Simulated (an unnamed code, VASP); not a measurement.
**One calculation of Mo, two programs**

```xyz
19
Lattice="-4.7409 -4.7409 1.5803 -4.7409 1.5803 -4.7409 1.5803 -4.7409 -4.7409" Properties=species:S:1:pos:R:3 pbc="T T T"
Mo   -4.7429   -4.7429   -7.8805
Mo   -4.7429   -7.8805   -4.7429
Mo   -7.8805   -4.7429   -4.7429
Mo   -4.7375   -4.7375   -4.7375
Mo   -3.1586   -3.1586   -6.3422
Mo   -3.1586   -6.3422   -3.1586
Mo   -1.5803   -4.7409   -4.7409
Mo   -6.3422   -3.1586   -3.1586
Mo   -4.7409   -1.5803   -4.7409
Mo   -4.7409   -4.7409   -1.5803
Mo   -3.1641   -3.1641   -3.1641
Mo   -1.5866   -1.5866   -4.7674
Mo   -1.5866   -4.7674   -1.5866
Mo    0.0265   -3.1543   -3.1543
Mo   -4.7674   -1.5866   -1.5866
Mo   -3.1543    0.0265   -3.1543
Mo   -3.1543   -3.1543    0.0265
Mo   -1.5768   -1.5768   -1.5768
Mo   -0.0034   -0.0034   -0.0034
```

Change from the starting cell: Mo vacancy (site a), charge +0, atoms relaxed at the host's cell.

Alike in both runs: functional PBE; k mesh 4 × 4 × 4; occupations gaussian, width 0.1 eV; no spin polarisation.

The unnamed code relaxed the structure, and its values are those at the end. VASP's run is a single point on that final structure, the one shown.

|  | VASP | unnamed code |
| --- | --- | --- |
| version | VASP 6.6.1 | unnamed code |
| potentials or method | VASP PAW PBE potentials, release 64 (Mo_sv) | scalar-relativistic, plane waves, PAW |
| plane-wave cutoff (eV) | 520 | 420 |
| valence electrons in the cell | 266 | 266 |

|  | VASP | unnamed code | unnamed code less VASP |
| --- | --- | --- | --- |
| gap on the k mesh at the Fermi level (eV) | none | none | - |
| rms of the force components (eV/Å) | 0.007 | 0.005 | -0.0019 |

A gap of «none» marks a metal or a gap that the smearing closes. With one functional, cell and mesh, what is left measures potentials, basis and numerics.

Run times:

|  | unnamed code | VASP |
| --- | --- | --- |
| wall time | 96 s | not given |
| run on | 4 threads | 1 core |
| processor | Arm Neoverse N1 | Intel Xeon 8259CL |
| launch command | `dft run input.yaml --threads 4 --pin off --max-ram 8192MiB --backend cpu --events-out ev --progress --plain --runs-dir out` | `mpirun -np 1 vasp_std > vasp.out` |

Each time is that of a single run on a shared host, so it is rough. The unnamed code's time covers its whole relaxation, of 4 steps. The unnamed code was a development build.
